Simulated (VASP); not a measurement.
A run of VASP 6.6.1:

Contents of INCAR:

```
PREC     = Accurate       # precision mode
ENCUT    = 520            # plane-wave cutoff, eV
EDIFF    = 1E-6           # SCF threshold, eV
ISMEAR   = -5             # smearing method
SIGMA    = 0.1            # smearing width, eV
LREAL    = False          # projectors in reciprocal space
LASPH    = True           # aspherical terms in the spheres
NELM     = 60             # most SCF steps
ALGO     = Normal         # electronic algorithm
ISIF     = 2              # what is computed and relaxed
LWAVE    = False          # write WAVECAR
LCHARG   = True           # write CHGCAR
GGA      = PE             # functional
LELF     = True           # ELF
LVHAR    = True         
NBANDS   = 21             # bands
```

File KPOINTS:

```
Automatic mesh
0
Gamma
  10 10 10
```

The input POSCAR:

```
Ru
1.0
    0.0000000000      2.7269856412      2.7269856412
    2.7269856412      0.0000000000      2.7269856412
    2.7269856412      2.7269856412      0.0000000000
Ru
2
Direct
    0.0000000000      0.0000000000      0.0000000000
    0.2500000000      0.2500000000      0.2500000000
```

Potentials or basis: VASP PAW PBE potentials, release 64 (Ru_pv).

Run with:

```bash
$ cat potpaw_PBE.64/Ru_pv/POTCAR > POTCAR
$ mpirun -np 1 vasp_std > vasp.out
```

Hardware: 1 thread of AMD EPYC 9R45 96-Core Processor (Zen 5), with other jobs on the host.

Estimate the wall time of this run.

Wall time 20 s on 1 thread of AMD EPYC 9R45 96-Core Processor (Zen 5), on a shared host, peak memory 0.15 GiB. Counts: scf iterations 11, k points 47.
